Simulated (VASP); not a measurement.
The system is Te3W.

```
CELL_PARAMETERS angstrom
-2.34477 2.34477 5.23768
2.34477 -2.34477 5.23768
2.34477 2.34477 -5.23768
ATOMIC_POSITIONS crystal
Te 0.50000 0.50000 0.00000
Te 0.25000 0.75000 0.50000
Te 0.75000 0.25000 0.50000
W 0.00000 0.00000 0.00000
```

```yaml
Program: VASP 6.6.1
Task: relaxation of cell and atoms
Functional: PBE
Potentials_or_basis: VASP PAW PBE potentials, release 64 (Te, W_sv)
Cutoff: 500 eV
k_mesh: 6 × 6 × 6
Occupations: gaussian, width 0.1 eV
Spin: no spin polarisation
```

At the start: pressure -10.4 GPa; volume 28.80 Å³/atom.

How do energy, volume and symmetry change on relaxing?

Over 13 steps the energy falls by 464.0 meV/atom and the volume is 22.90 Å³/atom (-20.5 %); space group I4/mmm (No. 139, to 0.1 Å) before, Fm-3m (No. 225, to 0.1 Å).

The path:
```csv
step,energy change (eV),largest force (eV/Å),pressure (GPa),volume (Å³)
1,0.0000,0.0000,-10.36,115.19
2,-0.7938,0.0000,8.99,86.80
3,-0.9241,0.0000,1.36,93.16
4,-1.3735,0.0000,3.26,89.63
5,-0.6207,0.0000,29.57,75.73
6,-1.5567,0.0000,9.21,84.65
7,-1.7785,0.0000,2.42,89.41
8,-1.8265,0.0000,-1.03,92.68
9,-1.8267,0.0000,-1.18,92.84
10,-1.8366,0.0000,-0.89,92.60
11,-1.8553,0.0000,-0.08,91.78
12,-1.8553,0.0000,0.32,91.40
13,-1.8561,0.0000,0.11,91.59
```

Final structure:
```
Te W
1.0
    -2.52803    2.52803    3.58284
     2.52803   -2.52803    3.58284
     2.52803    2.52803   -3.58284
Te W
3 1
Direct
  0.50000 0.50000 0.00000
  0.25000 0.75000 0.50000
  0.75000 0.25000 0.50000
  0.00000 0.00000 0.00000
```

Caveat: the volume moved by over 15 % at a fixed basis, so the end points are rough.

Time and hardware: the PBE cell relaxation behind this (4 atoms in its input) needed 8.2 min on one MPI rank of Intel Xeon 6975P-C (Granite Rapids). Launch command: `mpirun -np 1 vasp_std > vasp.out`. The host was shared with other jobs, which can slow a run.
